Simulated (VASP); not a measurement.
# TiO2 in VASP: relaxation of the atoms with PBEsol

Aim: the relaxation of the atoms of TiO2 with PBEsol.

All numbers are computed with VASP 6.6.1; they aren't measurements. Logs are shortened: lines on timing, memory, paths and dates and some standing lists are left out, and cuts for length are marked.

## 1. The cell of the first run

The cell holds a slab with vacuum, 24 atoms: a = 2.939 Å, b = 6.493 Å, c = 27.279 Å, α = 90.00°, β = 90.00°, γ = 90.00°.

## 2. Relaxation of the atoms, PBEsol

File INCAR:

```
SYSTEM = TiO2
ALGO = Normal
DIPOL = 0.5 0.5 0.500
EDIFF = 1E-6
EDIFFG = -0.02
ENCUT = 520
GGA = PS
IBRION = 2
IDIPOL = 3
ISIF = 2
ISMEAR = 0
KPAR = 8
LASPH = .True.
LCHARG = .False.
LDIPOL = .True.
LREAL = Auto
LWAVE = .False.
NELM = 80
NSW = 80
PREC = Accurate
SIGMA = 0.05
```

File KPOINTS:

```
k-points
0
Gamma
  9 4 1
  0 0 0
```

File POSCAR:

```
TiO2
1.0
    2.9389940238      0.0000000000      0.0000000000
    0.0000000000      6.4930046438      0.0000000000
    0.0000000000      0.0000000000     27.2790672510
O Ti
16 8
Direct
    0.0000000000      0.0000000000      0.2749360867
    0.5000000000      0.3044387441      0.3214838712
    0.5000000000      0.6955612559      0.3214838712
    0.0000000000      0.0000000000      0.3680316557
    0.0000000000      0.5000000000      0.3939468393
    0.5000000000      0.8044387441      0.4404946237
    0.5000000000      0.1955612559      0.4404946237
    0.0000000000      0.5000000000      0.4870424082
    0.0000000000      0.0000000000      0.5129575918
    0.5000000000      0.3044387441      0.5595053763
    0.5000000000      0.6955612559      0.5595053763
    0.0000000000      0.0000000000      0.6060531607
    0.0000000000      0.5000000000      0.6319683443
    0.5000000000      0.8044387441      0.6785161288
    0.5000000000      0.1955612559      0.6785161288
    0.0000000000      0.5000000000      0.7250639133
    0.0000000000      0.5000000000      0.3214838712
    0.5000000000      0.0000000000      0.3214838712
    0.0000000000      0.0000000000      0.4404946237
    0.5000000000      0.5000000000      0.4404946237
    0.0000000000      0.5000000000      0.5595053763
    0.5000000000      0.0000000000      0.5595053763
    0.0000000000      0.0000000000      0.6785161288
    0.5000000000      0.5000000000      0.6785161288
```

Potentials or basis: VASP PAW PBE potentials, release 64 (O, Ti_sv).

Launch:

```bash
cat potpaw_PBE.64/O/POTCAR potpaw_PBE.64/Ti_sv/POTCAR > POTCAR
mpirun -np 8 vasp_std > vasp.out
```

OUTCAR:

```text
SYSTEM = TiO2
   EDIFF = 1E-6
   EDIFFG = -0.02
   ENCUT = 520
   GGA = PS
   IBRION = 2
   ISIF = 2
   ISMEAR = 0
   LASPH = .True.
   LREAL = Auto
   NELM = 80
   NSW = 80
   PREC = Accurate

 ion  position               nearest neighbor table
   1  0.000  0.000  0.275-  18 1.94  18 1.94
   2  0.500  0.304  0.321-  17 1.94  17 1.94  18 1.98
   3  0.500  0.696  0.321-  17 1.94  17 1.94  18 1.98
   4  0.000  0.000  0.368-  18 1.94  18 1.94  19 1.98
   5  0.000  0.500  0.394-  20 1.94  20 1.94  17 1.98
   6  0.500  0.804  0.440-  19 1.94  19 1.94  20 1.98
   7  0.500  0.196  0.440-  19 1.94  19 1.94  20 1.98
   8  0.000  0.500  0.487-  20 1.94  20 1.94  21 1.98
   9  0.000  0.000  0.513-  22 1.94  22 1.94  19 1.98
  10  0.500  0.304  0.560-  21 1.94  21 1.94  22 1.98
  11  0.500  0.696  0.560-  21 1.94  21 1.94  22 1.98
  12  0.000  0.000  0.606-  22 1.94  22 1.94  23 1.98
  13  0.000  0.500  0.632-  24 1.94  24 1.94  21 1.98
  14  0.500  0.804  0.679-  23 1.94  23 1.94  24 1.98
  15  0.500  0.196  0.679-  23 1.94  23 1.94  24 1.98
  16  0.000  0.500  0.725-  24 1.94  24 1.94
  17  0.000  0.500  0.321-   2 1.94   3 1.94   2 1.94   3 1.94   5 1.98
  18  0.500  0.000  0.321-   1 1.94   4 1.94   1 1.94   4 1.94   3 1.98   2 1.98
  19  0.000  0.000  0.440-   6 1.94   7 1.94   6 1.94   7 1.94   4 1.98   9 1.98
  20  0.500  0.500  0.440-   5 1.94   5 1.94   8 1.94   8 1.94   7 1.98   6 1.98
  21  0.000  0.500  0.560-  10 1.94  11 1.94  10 1.94  11 1.94  13 1.98   8 1.98
  22  0.500  0.000  0.560-  12 1.94  12 1.94   9 1.94   9 1.94  11 1.98  10 1.98
  23  0.000  0.000  0.679-  14 1.94  15 1.94  14 1.94  15 1.94  12 1.98
  24  0.500  0.500  0.679-  13 1.94  16 1.94  13 1.94  16 1.94  15 1.98  14 1.98

  LATTYP: Found a simple orthorhombic cell.
 ALAT       =     2.9389940238
 B/A-ratio  =     2.2092609210
 C/A-ratio  =     9.2817702350

  Lattice vectors:

 A1 = (   2.9389940238,   0.0000000000,   0.0000000000)
 A2 = (   0.0000000000,   6.4930046438,   0.0000000000)
 A3 = (   0.0000000000,   0.0000000000,  27.2790672510)

Analysis of symmetry for initial positions (statically):
=====================================================================
 Subroutine PRICEL returns:
 Original cell was already a primitive cell.

 Routine SETGRP: Setting up the symmetry group for a
 simple orthorhombic supercell.

 Subroutine GETGRP returns: Found  8 space group operations
 (whereof  4 operations were pure point group operations)
 out of a pool of  8 trial point group operations.

The static configuration has the point symmetry C_2v.
 The point group associated with its full space group is D_2h.

Analysis of symmetry for dynamics (positions and initial velocities):
=====================================================================
 Subroutine PRICEL returns:
 Original cell was already a primitive cell.

 Routine SETGRP: Setting up the symmetry group for a
 simple orthorhombic supercell.

 Subroutine GETGRP returns: Found  8 space group operations
 (whereof  4 operations were pure point group operations)
 out of a pool of  8 trial point group operations.

The dynamic configuration has the point symmetry C_2v.
 The point group associated with its full space group is D_2h.

 Subroutine INISYM returns: Found  8 space group operations
 (whereof  4 operations are pure point group operations),
 and found     1 'primitive' translations

----------------------------------------------------------------------------------------

                                     Primitive cell

  volume of cell :     520.5638

  direct lattice vectors                    reciprocal lattice vectors
     2.938994024  0.000000000  0.000000000     0.340252478  0.000000000  0.000000000
     0.000000000  6.493004644  0.000000000     0.000000000  0.154011903  0.000000000
     0.000000000  0.000000000 27.279067251     0.000000000  0.000000000  0.036658145

  length of vectors
     2.938994024  6.493004644 27.279067251     0.340252478  0.154011903  0.036658145

  position of ions in fractional coordinates (direct lattice)
     0.000000000  0.000000000  0.274936087
     0.500000000  0.304438744  0.321483871
     0.500000000  0.695561256  0.321483871
     0.000000000  0.000000000  0.368031656
     0.000000000  0.500000000  0.393946839
     0.500000000  0.804438744  0.440494624
[... 16 lines left out ...]
     0.000000000  0.000000000  0.678516129
     0.500000000  0.500000000  0.678516129

  ion indices of the primitive-cell ions
   primitive index   ion index
                 1           1
                 2           2
                 3           3
                 4           4
                 5           5
                 6           6
[... 16 lines left out ...]
                23          23
                24          24

----------------------------------------------------------------------------------------

 KPOINTS: k-points

Automatic generation of k-mesh.
 Grid dimensions read from file:
 generate k-points for:    9    4    1

 Generating k-lattice:

  Cartesian coordinates                     Fractional coordinates (reciprocal lattice)
     0.037805831  0.000000000  0.000000000     0.111111111  0.000000000  0.000000000
     0.000000000  0.038502976  0.000000000     0.000000000  0.250000000  0.000000000
     0.000000000  0.000000000  0.036658145     0.000000000  0.000000000  1.000000000

  Length of vectors
     0.037805831  0.038502976  0.036658145

  Shift w.r.t. Gamma in fractional coordinates (k-lattice)
     0.000000000  0.000000000  0.000000000

 Subroutine IBZKPT returns following result:
 ===========================================

 Found     15 irreducible k-points:

 Following reciprocal coordinates:
            Coordinates               Weight
  0.000000  0.000000  0.000000      1.000000
  0.111111  0.000000  0.000000      2.000000
  0.222222  0.000000  0.000000      2.000000
  0.333333  0.000000  0.000000      2.000000
  0.444444  0.000000  0.000000      2.000000
  0.000000  0.250000  0.000000      2.000000
  0.111111  0.250000  0.000000      4.000000
  0.222222  0.250000  0.000000      4.000000
  0.333333  0.250000  0.000000      4.000000
  0.444444  0.250000  0.000000      4.000000
  0.000000  0.500000  0.000000      1.000000
  0.111111  0.500000  0.000000      2.000000
  0.222222  0.500000  0.000000      2.000000
  0.333333  0.500000  0.000000      2.000000
  0.444444  0.500000  0.000000      2.000000
   k-points           NKPTS =     15   k-points in BZ     NKDIM =     15   number of bands    NBANDS=    115
   number of dos      NEDOS =    301   number of ions     NIONS =     24
   total plane-waves  NPLWV = 241920
   dimension x,y,z NGX =    24 NGY =   48 NGZ =  210
   dimension x,y,z NGXF=    48 NGYF=   96 NGZF=  420
   ions per type =              16   8
   NGX,Y,Z   is equivalent  to a cutoff of  13.58, 12.29, 12.80 a.u.
   NGXF,Y,Z  is equivalent  to a cutoff of  27.15, 24.58, 25.60 a.u.
 SYSTEM =  TiO2
   PREC   = accura    normal or accurate (medium, high low for compatibility)
   ISTART =      0    job   : 0-new  1-cont  2-samecut
   ICHARG =      2    charge: 1-file 2-atom 10-const
   ISPIN  =      1    spin polarized calculation?
   LNONCOLLINEAR =      F non collinear calculations
   LSORBIT =      F    spin-orbit coupling
   LASPH  =      T    aspherical Exc in radial PAW
   ENCUT  =  520.0 eV  38.22 Ry    6.18 a.u.   5.46 12.07 50.72*2*pi/ulx,y,z
   NELM   =     80;   NELMIN=  2; NELMDL= -5     # of ELM steps
   EDIFF  = 0.1E-05   stopping-criterion for ELM
   LREAL  =      T    real-space projection
   EDIFFG = -.2E-01   stopping-criterion for IOM
   NSW    =     80    number of steps for IOM
   IBRION =      2    ionic relax: 0-MD 1-quasi-New 2-CG
   NFREE  =      1    steps in history (QN), initial steepest desc. (CG)
   ISIF   =      2    stress and relaxation
   ISYM   =      2    0-nonsym 1-usesym 2-fastsym
   POTIM  = 0.5000    time-step for ionic-motion
   TEBEG  =    0.0;   TEEND  =   0.0 temperature during run
   PSTRESS=    0.0 pullay stress
   NELECT =     192.0000    total number of electrons
   NUPDOWN=      -1.0000    fix difference up-down
   EMIN   =  10.00;   EMAX   =-10.00  energy-range for DOS
   EFERMI =   0.00;   METHOD = LEGACY
   ISMEAR =     0;   SIGMA  =   0.05  broadening in eV -4-tet -1-fermi 0-gaus
   EFERMI_NEDOS =   21; number of points for ismear=-14 and -15
   IALGO  =     38    algorithm
   IMIX   =      4    mixing-type and parameters
     AMIX     =   0.40;   BMIX     =  1.00
     AMIX_MAG =   1.60;   BMIX_MAG =  1.00
  volume/ion in A,a.u.               =      21.69       146.37
  Fermi-wavevector in a.u.,A,eV,Ry     =   1.174043  2.218619 18.753951  1.378376
  Thomas-Fermi vector in A             =   2.310446
   LORBIT       =      0    0 simple, 1 ext, 2 COOP (PROOUT), +10 PAW based schemes
   GGA     = PS    functional components
   LHFCALC =     F    Hartree Fock is set to
   AEXX    =    0.0000 exact exchange contribution
   IVDW    =     0    specifies the selected vdW correction
   LEPSILON=     F    determine dielectric tensor
   LRPA    =     F    only Hartree local field effects (RPA)
 conjugate gradient relaxation of ions
 non-spin polarized calculation
 Gauss-broadening in eV      SIGMA  =   0.05
  energy-cutoff  :      520.00
  volume of cell :      520.56
 maximum number of plane-waves:     14095
 NGX is ok and might be reduce to    24

--------------------------------------- Ionic step        1  -------------------------------------------

 number of electron     191.9999954 magnetization

 Free energy of the ion-electron system (eV)
  ---------------------------------------------------
  ext. energy  EPLUGINS =         0.00000000
  ---------------------------------------------------
  free energy    TOTEN  =      -220.81671743 eV

  energy without entropy =     -220.81671743  energy(sigma->0) =     -220.81671743

------------------------ aborting loop because EDIFF is reached ----------------------------------------

  FORCE on cell =-STRESS in cart. coord.  units (eV):
  Direction    XX          YY          ZZ          XY          YZ          ZX
  --------------------------------------------------------------------------------------
  -------------------------------------------------------------------------------------
  Total       -5.9077235      3.1924649     -7.0913399      0.0000000      0.0000000      0.0000000
  in kB      -18.1826346      9.8256838    -21.8255376      0.0000000      0.0000000      0.0000000
  external PRESSURE =     -10.0608295 kB  Pullay stress =       0.0000000 kB
[... 155 lines left out ...]
  FREE ENERGIE OF THE ION-ELECTRON SYSTEM (eV)
  ---------------------------------------------------
  free  energy   TOTEN  =      -222.3886704953 eV

  energy  without entropy=     -222.3886704953  energy(sigma->0) =     -222.38867050

 dipolmoment           0.000000      0.000000     -0.000000 electrons x Angstroem

[... ionic steps 4 to 38 ...]

--------------------------------------- Ionic step       39  -------------------------------------------

 number of electron     191.9999951 magnetization

------------------------ aborting loop because EDIFF is reached ----------------------------------------
[... 111 lines left out ...]
--------------------------------------- Ionic step       41  -------------------------------------------

 number of electron     191.9999951 magnetization

 dipolmoment           0.000000      0.000000      0.000000 electrons x Angstroem

 Free energy of the ion-electron system (eV)
  ---------------------------------------------------
  ext. energy  EPLUGINS =         0.00000000
  ---------------------------------------------------
  free energy    TOTEN  =      -223.14911359 eV

  energy without entropy =     -223.14911359  energy(sigma->0) =     -223.14911359

 E-fermi :  -1.3269     XC(G=0):  -6.0717

 val. band max:       -1.6218696766   @ k =   0.0000   0.0000   0.0000
 cond. band min:       0.4336530511   @ k =   0.0000   0.0000   0.0000
 fundamental gap:      2.0555227277
 Fermi energy:        -1.3269031634

 k-point     1 :       0.0000    0.0000    0.0000
  band No.  band energies     occupation
      1     -58.2158      2.00000
      2     -58.2156      2.00000
      3     -58.0940      2.00000
      4     -58.0940      2.00000
      5     -57.9400      2.00000
      6     -57.9399      2.00000
[... 1654 lines left out ...]
    107       1.7104      0.00000
    108       1.7104      0.00000
 [bands above 108 left out]

------------------------ aborting loop because EDIFF is reached ----------------------------------------

 vacuum level on the upper side and lower side of the slab       (xc-potential included)        -0.116        -0.116

  FORCE on cell =-STRESS in cart. coord.  units (eV):
  Direction    XX          YY          ZZ          XY          YZ          ZX
  --------------------------------------------------------------------------------------
  -------------------------------------------------------------------------------------
  Total       -2.6638765     -4.9064023     -0.2060486      0.0000000      0.0000000      0.0000000
  in kB       -8.1988082    -15.1007946     -0.6341709      0.0000000      0.0000000      0.0000000
  external PRESSURE =      -7.9779246 kB  Pullay stress =       0.0000000 kB
[... 39 lines left out ...]
  FREE ENERGIE OF THE ION-ELECTRON SYSTEM (eV)
  ---------------------------------------------------
  free  energy   TOTEN  =      -223.1491135875 eV

  energy  without entropy=     -223.1491135875  energy(sigma->0) =     -223.14911359

 reached required accuracy - stopping structural energy minimisation

 vacuum level on the upper side and lower side of the slab         5.699         5.699
```

It took 66 min on 8 MPI ranks of AMD EPYC 9R45 (Zen 5), shared host; peak memory 0.96 GiB.

What came out:

```
Free energy                  : -223.1491 eV
Energy gained by relaxing    : 97.2 meV/atom
Ionic steps                  : 41
Largest force after relaxing : 0.014 eV/Å
Band gap on the k mesh       : 2.06 eV
```

Forces on the atoms (eV/Å):
```
O    0.000  0.000  0.001
O    0.000 -0.013  0.001
O    0.000  0.013  0.001
O    0.000  0.000 -0.001
O    0.000  0.000  0.006
O    0.000  0.002 -0.002
O    0.000 -0.002 -0.002
O    0.000  0.000 -0.002
O    0.000  0.000  0.002
O    0.000  0.002  0.002
O    0.000 -0.002  0.002
O    0.000  0.000 -0.006
O    0.000  0.000  0.001
O    0.000 -0.013 -0.001
O    0.000  0.013 -0.001
O    0.000  0.000 -0.001
Ti   0.000  0.000 -0.006
Ti   0.000  0.000 -0.001
Ti   0.000  0.000 -0.003
Ti   0.000  0.000 -0.001
Ti   0.000  0.000  0.003
Ti   0.000  0.000  0.001
Ti   0.000  0.000  0.006
Ti   0.000  0.000  0.001
```

Step by step:
| step | energy change (eV) | largest force (eV/Å) | pressure (GPa) |
| --- | --- | --- | --- |
| 1 | 0.0000 | 3.5720 | -1.01 |
| 3 | -1.5720 | 1.4344 | 0.83 |
| 5 | -1.9395 | 1.5513 | 1.51 |
| 7 | -2.0519 | 0.6647 | 1.29 |
| 9 | -2.1390 | 0.6121 | 0.99 |
| 11 | -2.2034 | 0.3955 | 0.70 |
| 13 | -2.2391 | 0.3853 | 0.28 |
| 15 | -2.2724 | 0.3019 | -0.17 |
| 17 | -2.2970 | 0.3353 | -0.56 |
| 19 | -2.3144 | 0.3079 | -0.72 |
| 21 | -2.3226 | 0.1199 | -0.70 |
| 23 | -2.3262 | 0.0788 | -0.68 |
| 25 | -2.3286 | 0.0798 | -0.64 |
| 27 | -2.3301 | 0.0728 | -0.68 |
| 29 | -2.3307 | 0.0462 | -0.73 |
| 31 | -2.3312 | 0.0786 | -0.77 |
| 33 | -2.3319 | 0.0316 | -0.78 |
| 35 | -2.3320 | 0.0444 | -0.78 |
| 37 | -2.3323 | 0.0287 | -0.78 |
| 39 | -2.3323 | 0.0309 | -0.79 |
| 41 | -2.3324 | 0.0136 | -0.80 |

Final structure:
```
CELL_PARAMETERS angstrom
2.93899 0.00000 0.00000
0.00000 6.49300 0.00000
0.00000 0.00000 27.27907
ATOMIC_POSITIONS crystal
O 0.00000 0.00000 0.27048
O 0.50000 0.31130 0.31442
O 0.50000 0.68870 0.31442
O 0.00000 0.00000 0.36419
O 0.00000 0.50000 0.39330
O 0.50000 0.80292 0.43859
O 0.50000 0.19708 0.43859
O 0.00000 0.50000 0.48749
O 0.00000 0.00000 0.51251
O 0.50000 0.30292 0.56141
O 0.50000 0.69708 0.56141
O 0.00000 0.00000 0.60670
O 0.00000 0.50000 0.63581
O 0.50000 0.81130 0.68558
O 0.50000 0.18870 0.68558
O 0.00000 0.50000 0.72952
Ti 0.00000 0.50000 0.32761
Ti 0.50000 0.00000 0.30961
Ti 0.00000 0.00000 0.43062
Ti 0.50000 0.50000 0.44560
Ti 0.00000 0.50000 0.56938
Ti 0.50000 0.00000 0.55440
Ti 0.00000 0.00000 0.67239
Ti 0.50000 0.50000 0.69039
```

Caveat: the PAW data sets were made with another functional, which shifts forces and pressure a little.
